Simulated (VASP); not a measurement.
# CrMo3: single point with PBEsol

CrMo3:

```
CELL_PARAMETERS angstrom
3.87848 0.00000 0.00000
0.00000 3.87848 0.00000
0.00000 0.00000 3.87848
ATOMIC_POSITIONS crystal
Mo 0.00000 0.50000 0.50000
Mo 0.50000 0.00000 0.50000
Mo 0.50000 0.50000 0.00000
Cr 0.00000 0.00000 0.00000
```

```json
{"Program": "VASP 6.6.1", "Task": "single point", "Functional": "PBEsol", "Potentials or basis": "VASP PAW PBE potentials, release 64 (Mo_sv, Cr_pv)", "Cutoff": "520 eV", "k mesh": "12 × 12 × 12", "Occupations": "gaussian, width 0.1 eV", "Spin": "no spin polarisation"}
```

```json
{
 "Pressure": "0.3 GPa",
 "Band gap on the k mesh": "zero (bands 27 and 28 overlap by 2.01 eV)"
}
```

Levels at points of the mesh, in eV from the Fermi level:
| k point | band 23 | band 24 | band 25 | band 26 | band 27 | band 28 | band 29 | band 30 | band 31 | band 32 |
| --- | --- | --- | --- | --- | --- | --- | --- | --- | --- | --- |
| (0.00, 0.00, 0.00) | -0.61 | -0.61 | -0.61 | 1.60 | 1.60 | 3.46 | 3.46 | 3.57 | 3.58 | 4.02 |
| (0.50, 0.00, 0.00) | -2.11 | -1.45 | -1.45 | 0.05 | 0.21 | 0.94 | 0.94 | 1.01 | 1.43 | 1.43 |
| (0.50, 0.50, 0.00) | -1.92 | -1.67 | -1.54 | -1.54 | -1.12 | 0.31 | 0.67 | 0.67 | 0.74 | 1.28 |
| (0.50, 0.50, 0.50) | -0.83 | -0.83 | -0.83 | -0.61 | -0.61 | 1.32 | 1.32 | 1.32 | 2.01 | 3.14 |

Wall time 2.7 min on 1 thread of Intel(R) Xeon(R) Platinum 8488C (Sapphire Rapids) (shared host), peak memory 0.26 GiB.

Caveat: the PAW data sets were made with another functional, which shifts forces and pressure a little; the run has no spin polarisation. Spin polarisation is off, so any magnetic state and its effect on volume and gap are missing.
